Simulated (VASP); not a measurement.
# Mg2O in VASP: notebook

Mg2O is run at these levels: PBE; tasks: relaxation of cell and atoms.

All numbers are computed with VASP 6.6.1; they aren't measurements. Logs are shortened: lines on timing, memory, paths and dates and some standing lists are left out, and cuts for length are marked.

## (1) The cell of the first run

The structure is hexagonal, space group P-62m (No. 189). The conventional cell has a = 4.288 Å, b = 4.288 Å, c = 5.921 Å, α = 90.00°, β = 90.00°, γ = 120.00°. Within 3.3 Å of Mg (site symmetry -62m) lie 6 O at 2.48 Å. Within 2.8 Å of Mg (site symmetry m2m) lie 4 Mg at 2.15 Å. Within 3.3 Å of O (site symmetry -6) lie 9 Mg at 2.48 to 3.21 Å and 3 O at 2.48 Å.

The cell was generated, and may not be a known phase.

## (2) Relaxation of cell and atoms, PBE

INCAR

```
PREC     = Accurate       # precision mode
ENCUT    = 600            # plane-wave cutoff, eV
EDIFF    = 1E-7           # SCF threshold, eV
ISMEAR   = 0              # smearing method
SIGMA    = 0.2            # smearing width, eV
LREAL    = F              # projectors in reciprocal space
LASPH    = T              # aspherical terms in the spheres
NELM     = 120            # most SCF steps
ALGO     = Normal         # electronic algorithm
ISIF     = 3              # what is computed and relaxed
LWAVE    = F              # write WAVECAR
LCHARG   = F              # write CHGCAR
GGA      = PE             # functional
IBRION   = 2              # ionic algorithm
NSW      = 36             # ionic steps
EDIFFG   = -0.08          # ionic threshold
GGA_COMPAT= F            
NELMIN   = 4
```

KPOINTS

```
Automatic mesh
0
Gamma
  4 4 3
```

POSCAR

```
Mg2O
1.0
    4.2876917800      0.0000000000      0.0000000000
   -2.1438458900      3.7132500100      0.0000000000
    0.0000000000      0.0000000000      5.9208613100
Mg O
4 2
Direct
    0.0000000000      0.0000000000      0.5000000000
    0.5184830000      0.0000000000      0.0000000000
    0.0000000000      0.5184830000      0.0000000000
    0.4815170000      0.4815170000      0.0000000000
    0.3333333300      0.6666666700      0.5000000000
    0.6666666700      0.3333333300      0.5000000000
```

Potentials or basis: VASP PAW PBE potentials, release 64 (Mg, O).

On the command line:

```console
> cat potpaw_PBE.64/Mg/POTCAR potpaw_PBE.64/O/POTCAR > POTCAR
> mpirun -np 1 vasp_std > vasp.out
```

OUTCAR:

```text
PREC = Accurate
   ENCUT = 600
   EDIFF = 1E-7
   ISMEAR = 0
   LREAL = F
   LASPH = T
   NELM = 120
   ISIF = 3
   GGA = PE
   IBRION = 2
   NSW = 36
   EDIFFG = -0.08
   NELMIN = 4

 ion  position               nearest neighbor table
   1  0.000  0.000  0.500-   5 2.48   6 2.48   6 2.48   5 2.48   6 2.48   5 2.48   2 3.61   2 3.61
                             3 3.61   4 3.61   4 3.61   3 3.61
   2  0.518  0.000  0.000-   4 2.15   3 2.15   4 2.15   3 2.15   3 3.58   4 3.58   1 3.61   1 3.61

   3  0.000  0.518  0.000-   4 2.15   4 2.15   2 2.15   2 2.15   2 3.58   4 3.58   1 3.61   1 3.61

   4  0.482  0.482  0.000-   3 2.15   3 2.15   2 2.15   2 2.15   2 3.58   3 3.58   1 3.61   1 3.61

   5  0.333  0.667  0.500-   1 2.48   1 2.48   1 2.48
   6  0.667  0.333  0.500-   1 2.48   1 2.48   1 2.48

  LATTYP: Found a hexagonal cell.
 ALAT       =     4.2876917800
 C/A-ratio  =     1.3808971386

  Lattice vectors:

 A1 = (   4.2876917800,   0.0000000000,   0.0000000000)
 A2 = (  -2.1438458900,   3.7132500100,   0.0000000000)
 A3 = (   0.0000000000,   0.0000000000,   5.9208613100)

Analysis of symmetry for initial positions (statically):
=====================================================================
 Subroutine PRICEL returns:
 Original cell was already a primitive cell.

 Routine SETGRP: Setting up the symmetry group for a
 hexagonal supercell.

 Subroutine GETGRP returns: Found 12 space group operations
 (whereof 12 operations were pure point group operations)
 out of a pool of 24 trial point group operations.

The static configuration has the point symmetry D_3h.

Analysis of symmetry for dynamics (positions and initial velocities):
=====================================================================
 Subroutine PRICEL returns:
 Original cell was already a primitive cell.

 Routine SETGRP: Setting up the symmetry group for a
 hexagonal supercell.

 Subroutine GETGRP returns: Found 12 space group operations
 (whereof 12 operations were pure point group operations)
 out of a pool of 24 trial point group operations.

The dynamic configuration has the point symmetry D_3h.

 Subroutine INISYM returns: Found 12 space group operations
 (whereof 12 operations are pure point group operations),
 and found     1 'primitive' translations

----------------------------------------------------------------------------------------

                                     Primitive cell

  volume of cell :      94.2676

  direct lattice vectors                    reciprocal lattice vectors
     4.287691780  0.000000000  0.000000000     0.233225719  0.134652932  0.000000000
    -2.143845890  3.713250010  0.000000000     0.000000000  0.269305863  0.000000000
     0.000000000  0.000000000  5.920861310     0.000000000  0.000000000  0.168894346

  length of vectors
     4.287691780  4.287691784  5.920861310     0.269305864  0.269305863  0.168894346

  position of ions in fractional coordinates (direct lattice)
     0.000000000  0.000000000  0.500000000
     0.518483000  0.000000000  0.000000000
     0.000000000  0.518483000  0.000000000
     0.481517000  0.481517000  0.000000000
     0.333333330  0.666666670  0.500000000
     0.666666670  0.333333330  0.500000000

  ion indices of the primitive-cell ions
   primitive index   ion index
                 1           1
                 2           2
                 3           3
                 4           4
                 5           5
                 6           6

----------------------------------------------------------------------------------------

 KPOINTS: Automatic mesh

Automatic generation of k-mesh.
 Grid dimensions read from file:
 generate k-points for:    4    4    3

 Generating k-lattice:

  Cartesian coordinates                     Fractional coordinates (reciprocal lattice)
     0.058306430  0.033663233  0.000000000     0.250000000  0.000000000  0.000000000
     0.000000000  0.067326466  0.000000000     0.000000000  0.250000000  0.000000000
     0.000000000  0.000000000  0.056298115     0.000000000  0.000000000  0.333333333

  Length of vectors
     0.067326466  0.067326466  0.056298115

  Shift w.r.t. Gamma in fractional coordinates (k-lattice)
     0.000000000  0.000000000  0.000000000

 Subroutine IBZKPT returns following result:
 ===========================================

 Found      8 irreducible k-points:

 Following reciprocal coordinates:
            Coordinates               Weight
  0.000000  0.000000  0.000000      1.000000
  0.250000  0.000000  0.000000      6.000000
  0.500000  0.000000  0.000000      3.000000
  0.250000  0.250000  0.000000      6.000000
  0.000000  0.000000  0.333333      2.000000
  0.250000  0.000000  0.333333     12.000000
  0.500000  0.000000  0.333333      6.000000
  0.250000  0.250000  0.333333     12.000000
   k-points           NKPTS =      8   k-points in BZ     NKDIM =      8   number of bands    NBANDS=     14
   number of dos      NEDOS =    301   number of ions     NIONS =      6
   total plane-waves  NPLWV =  62208
   dimension x,y,z NGX =    36 NGY =   36 NGZ =   48
   dimension x,y,z NGXF=    72 NGYF=   72 NGZF=   96
   ions per type =               4   2
   NGX,Y,Z   is equivalent  to a cutoff of  13.96, 13.96, 13.48 a.u.
   NGXF,Y,Z  is equivalent  to a cutoff of  27.92, 27.92, 26.95 a.u.
 SYSTEM =  unknown system
   PREC   = accura    normal or accurate (medium, high low for compatibility)
   ISTART =      0    job   : 0-new  1-cont  2-samecut
   ICHARG =      2    charge: 1-file 2-atom 10-const
   ISPIN  =      1    spin polarized calculation?
   LNONCOLLINEAR =      F non collinear calculations
   LSORBIT =      F    spin-orbit coupling
   LASPH  =      T    aspherical Exc in radial PAW
   ENCUT  =  600.0 eV  44.10 Ry    6.64 a.u.   8.56  8.56 11.83*2*pi/ulx,y,z
   NELM   =    120;   NELMIN=  4; NELMDL= -5     # of ELM steps
   EDIFF  = 0.1E-06   stopping-criterion for ELM
   LREAL  =      F    real-space projection
   EDIFFG = -.8E-01   stopping-criterion for IOM
   NSW    =     36    number of steps for IOM
   IBRION =      2    ionic relax: 0-MD 1-quasi-New 2-CG
   NFREE  =      1    steps in history (QN), initial steepest desc. (CG)
   ISIF   =      3    stress and relaxation
   ISYM   =      2    0-nonsym 1-usesym 2-fastsym
   POTIM  = 0.5000    time-step for ionic-motion
   TEBEG  =    0.0;   TEEND  =   0.0 temperature during run
   PSTRESS=    0.0 pullay stress
   NELECT =      20.0000    total number of electrons
   NUPDOWN=      -1.0000    fix difference up-down
   EMIN   =  10.00;   EMAX   =-10.00  energy-range for DOS
   EFERMI =   0.00;   METHOD = LEGACY
   ISMEAR =     0;   SIGMA  =   0.20  broadening in eV -4-tet -1-fermi 0-gaus
   EFERMI_NEDOS =   21; number of points for ismear=-14 and -15
   IALGO  =     38    algorithm
   IMIX   =      4    mixing-type and parameters
     AMIX     =   0.40;   BMIX     =  1.00
     AMIX_MAG =   1.60;   BMIX_MAG =  1.00
  volume/ion in A,a.u.               =      15.71       106.02
  Fermi-wavevector in a.u.,A,eV,Ry     =   0.976406  1.845141 12.971379  0.953369
  Thomas-Fermi vector in A             =   2.107023
   LORBIT       =      0    0 simple, 1 ext, 2 COOP (PROOUT), +10 PAW based schemes
   GGA     = PE    functional components
   LHFCALC =     F    Hartree Fock is set to
   AEXX    =    0.0000 exact exchange contribution
   IVDW    =     0    specifies the selected vdW correction
   LEPSILON=     F    determine dielectric tensor
   LRPA    =     F    only Hartree local field effects (RPA)
 conjugate gradient relaxation of ions
 non-spin polarized calculation
 Gauss-broadening in eV      SIGMA  =   0.20
  energy-cutoff  :      600.00
  volume of cell :       94.27
 maximum number of plane-waves:      3180
 NGX is ok and might be reduce to    36

--------------------------------------- Ionic step        1  -------------------------------------------

 number of electron      19.9999999 magnetization

 Free energy of the ion-electron system (eV)
  ---------------------------------------------------
  ext. energy  EPLUGINS =         0.00000000
  ---------------------------------------------------
  free energy    TOTEN  =        -8.34349048 eV

  energy without entropy =       -8.27819225  energy(sigma->0) =       -8.31084137

------------------------ aborting loop because EDIFF is reached ----------------------------------------

  FORCE on cell =-STRESS in cart. coord.  units (eV):
  Direction    XX          YY          ZZ          XY          YZ          ZX
  --------------------------------------------------------------------------------------
  -------------------------------------------------------------------------------------
  Total       25.4676087     25.4676087     -9.5673675      0.0000000      0.0000000      0.0000000
  in kB      432.8486948    432.8486959   -162.6074354      0.0000000      0.0000000      0.0000000
  external PRESSURE =     234.3633184 kB  Pullay stress =       0.0000000 kB
[... 376 lines left out ...]
 k-point     8 :       0.2500    0.2500    0.3333
  band No.  band energies     occupation
      1     -14.4602      2.00000
      2     -14.3807      2.00000
      3      -1.8913      2.00000
      4      -1.6136      2.00000
      5      -1.5007      2.00000
      6      -0.8009      2.00000
      7      -0.4049      2.00000
      8       0.2981      2.00000
      9       2.2692      2.00000
     10       4.7490      0.99467
     11       5.2412      0.00049
     12       7.3738      0.00000
     13       8.2351      0.00000
     14       8.4123      0.00000

[... ionic steps 4 to 18 ...]

--------------------------------------- Ionic step       19  -------------------------------------------

 number of electron      20.0000011 magnetization

------------------------ aborting loop because EDIFF is reached ----------------------------------------

  FORCE on cell =-STRESS in cart. coord.  units (eV):
  Direction    XX          YY          ZZ          XY          YZ          ZX
  --------------------------------------------------------------------------------------
  -------------------------------------------------------------------------------------
  Total        0.5226886      0.5226886      0.2415752      0.0000000      0.0000000     -0.0000000
  in kB       10.3254878     10.3254878      4.7722138      0.0000000      0.0000000     -0.0000000
  external PRESSURE =       8.4743965 kB  Pullay stress =       0.0000000 kB
[... 65 lines left out ...]
  energy  without entropy=      -23.5803442994  energy(sigma->0) =      -23.61376214

--------------------------------------- Ionic step       21  -------------------------------------------

 number of electron      20.0000017 magnetization

 Free energy of the ion-electron system (eV)
  ---------------------------------------------------
  ext. energy  EPLUGINS =         0.00000000
  ---------------------------------------------------
  free energy    TOTEN  =       -23.64955993 eV

  energy without entropy =      -23.58263670  energy(sigma->0) =      -23.61609832

 E-fermi :   5.0105     XC(G=0):  -9.7752

 val. band max:        4.8917720933   @ k =   0.5000   0.0000   0.3333
 cond. band min:       5.0123478147   @ k =   0.2500   0.2500   0.3333
 fundamental gap:      0.1205757213
 Fermi energy:         5.0105481327

 k-point     1 :       0.0000    0.0000    0.0000
  band No.  band energies     occupation
      1     -15.0394      2.00000
      2     -14.6315      2.00000
      3      -1.8496      2.00000
      4      -1.8496      2.00000
      5      -0.7009      2.00000
      6      -0.7009      2.00000
      7      -0.6151      2.00000
      8       1.0618      2.00000
      9       1.0658      2.00000
     10       4.4530      1.99992
     11       4.4530      1.99992
     12       7.4734      0.00000
[... 152 lines left out ...]
  FREE ENERGIE OF THE ION-ELECTRON SYSTEM (eV)
  ---------------------------------------------------
  free  energy   TOTEN  =       -23.6495599348 eV

  energy  without entropy=      -23.5826366966  energy(sigma->0) =      -23.61609832

 reached required accuracy - stopping structural energy minimisation
```

It took 6.7 min on 1 thread of Intel Xeon 8481C, shared host; peak memory 0.26 GiB.

What came out:

- Free energy: -23.6496 eV
- Relaxed volume: 13.67 Å³/atom
- Relaxed cell: a = 5.784 Å, b = 5.784 Å, c = 2.831 Å, α = 90.00°, β = 90.00°, γ = 120.00°
- Space group after relaxing (to 0.1 Å): P6/mmm (No. 191)
- Energy gained by relaxing: 2551.0 meV/atom
- Ionic steps: 21
- Pressure after relaxing: -0.4 GPa
- Largest force after relaxing: 0.028 eV/Å
- Band gap on the k mesh: zero (bands 10 and 11 overlap by 1.21 eV)

Forces in eV/Å, atoms in the order of the input:
```
Mg   0.000  0.000  0.000
Mg  -0.028  0.000  0.000
Mg   0.014 -0.024  0.000
Mg   0.014  0.024  0.000
O    0.000  0.000  0.000
O    0.000  0.000  0.000
```

Step by step:
```
step  energy change (eV)  largest force (eV/Å)  pressure (GPa)  volume (Å³)
   1              0.0000                1.1505           23.44        94.27
   2             -5.4092                0.4667           -5.14       126.30
   3             -5.6001                0.3567           -7.20       131.37
   4             -5.7042                0.1645          -10.55       141.49
   5             -5.6879                0.2678           -8.77       135.80
   6             -8.5809                0.0709          -10.95       118.83
   7             -5.6743                0.7372           69.33        60.08
   8            -10.8299                0.1420          -10.68       107.43
   9            -14.7267                0.6172           -2.40        84.70
  10            -14.2165                0.7601           16.15        72.63
  11            -14.9884                0.6734            1.48        80.91
  12            -15.0090                0.6942            3.40        79.43
  13            -15.0303                0.5316           -0.31        82.04
  14            -15.0735                0.6016            1.26        80.90
  15            -15.1625                0.4524           -1.68        83.18
  16            -15.1779                0.3720           -3.30        84.61
  17            -15.2396                0.2770           -1.60        83.12
  18            -15.2728                0.1462            1.08        81.00
  19            -15.3018                0.0677            0.85        81.10
  20            -15.3037                0.0429            0.78        81.13
  21            -15.3061                0.0283           -0.36        82.02
```

Final structure:
```
Mg O
1.0
     5.78377    0.00000    0.00000
    -2.89189    5.00889    0.00000
     0.00000    0.00000    2.83123
Mg O
4 2
Direct
  0.00000 0.00000 0.50000
  0.50252 0.00000 0.00000
  0.00000 0.50252 0.00000
  0.49748 0.49748 0.00000
  0.33333 0.66667 0.50000
  0.66667 0.33333 0.50000
```

Caveat: the k points lie up to 0.74 Å⁻¹ apart in the final cell, too coarse for converged energies and pressures of a metal; a cell axis changed by over 15 % at a fixed basis, so the end point is rough.

## (3) Relaxation of cell and atoms, PBE

INCAR

```
SYSTEM = Mg2O
PREC     = Accurate       ! precision mode
ENCUT    = 600            ! plane-wave cutoff, eV
EDIFF    = 1E-7           ! SCF threshold, eV
ISMEAR   = 0              ! smearing method
SIGMA    = 0.2            ! smearing width, eV
LREAL    = .False.        ! projectors in reciprocal space
LASPH    = .True.         ! aspherical terms in the spheres
NELM     = 120            ! most SCF steps
ALGO     = Normal         ! electronic algorithm
ISIF     = 3              ! what is computed and relaxed
LWAVE    = .False.        ! write WAVECAR
LCHARG   = .False.        ! write CHGCAR
GGA      = PE             ! functional
IBRION   = 2              ! ionic algorithm
NSW      = 36             ! ionic steps
EDIFFG   = -0.08          ! ionic threshold
GGA_COMPAT= .False.      
NELMIN   = 4
```

KPOINTS

```
regular mesh
0
Gamma
  7 7 3
  0 0 0
```

POSCAR

```
Mg2O
1.0
    3.0738857300      0.0000000000      0.0000000000
   -1.5369428600      2.6620631300      0.0000000000
    0.0000000000      0.0000000000      6.4416418300
Mg O
2 1
Direct
    0.0000000000      0.0000000000      0.2623364700
    0.0000000000      0.0000000000      0.7376635300
    0.0000000000      0.0000000000      0.0000000000
```

Potentials or basis: VASP PAW PBE potentials, release 64 (Mg, O).

On the command line:

```console
> cat potpaw_PBE.64/Mg/POTCAR potpaw_PBE.64/O/POTCAR > POTCAR
> mpirun -np 1 vasp_std > vasp.out
```

Run time: 83 s. Hardware: 1 thread of Intel Xeon 8481C, shared host; peak memory 0.21 GiB.

Results (log left out):

```
Free energy                           : -9.8532 eV
Relaxed volume                        : 25.70 Å³/atom
Relaxed cell                          : a = 3.722 Å, b = 3.722 Å, c = 6.425 Å, α = 90.00°, β = 90.00°, γ = 120.00°
Space group after relaxing (to 0.1 Å) : P6/mmm (No. 191)
Energy gained by relaxing             : 275.8 meV/atom
Ionic steps                           : 13
Pressure after relaxing               : -0.1 GPa
Largest force after relaxing          : 0.022 eV/Å
Band gap on the k mesh                : 0.25 eV (least direct gap 0.45 eV)
```

Forces on the atoms (eV/Å):
```
Mg   0.000  0.000 -0.022
Mg   0.000  0.000  0.022
O    0.000  0.000  0.000
```

Stress tensor (GPa, compression positive):
```
 0.07  0.00  0.00
 0.00  0.07  0.00
 0.00  0.00 -0.43
```

The path:
```csv
step,energy change (eV),largest force (eV/Å),pressure (GPa),volume (Å³)
1,0.0000,3.0900,15.49,52.71
2,0.3643,2.0428,-6.93,66.65
3,-0.3647,0.3016,1.73,57.49
4,-0.3694,0.1222,2.50,57.06
5,-0.3700,0.0187,2.95,56.83
6,-0.5834,0.0698,1.70,60.81
7,-0.7850,0.3955,1.87,68.93
8,-0.7986,0.4690,2.39,72.10
9,-0.6720,1.6040,-3.88,82.73
10,-0.8215,0.2594,0.23,74.90
11,-0.8215,0.2345,0.30,74.79
12,-0.8265,0.1012,0.05,76.21
13,-0.8273,0.0221,-0.10,77.09
```

Final structure:
```yaml
crystal:
  lattice:
    - [3.72226, 0.00000, 0.00000]
    - [-1.86113, 3.22357, 0.00000]
    - [0.00000, 0.00000, 6.42476]
  atoms:
    - { symbol: Mg, position: [0.00000, 0.00000, 0.27970] }
    - { symbol: Mg, position: [0.00000, 0.00000, 0.72030] }
    - { symbol: O, position: [0.00000, 0.00000, 0.00000] }
```

Levels at points of the mesh, in eV from the valence-band top:
| k point | band 1 | band 2 | band 3 | band 4 | band 5 | band 6 | band 7 | band 8 | band 9 |
| --- | --- | --- | --- | --- | --- | --- | --- | --- | --- |
| (0.00, 0.00, 0.00) | -15.86 | -3.72 | -3.25 | -0.48 | -0.48 | 1.42 | 3.58 | 8.99 | 9.92 |

Caveat: the volume moved by over 15 % at a fixed basis, so the end points are rough.

The gap in the log of VASP goes by the Fermi energy; the results here count the filled bands.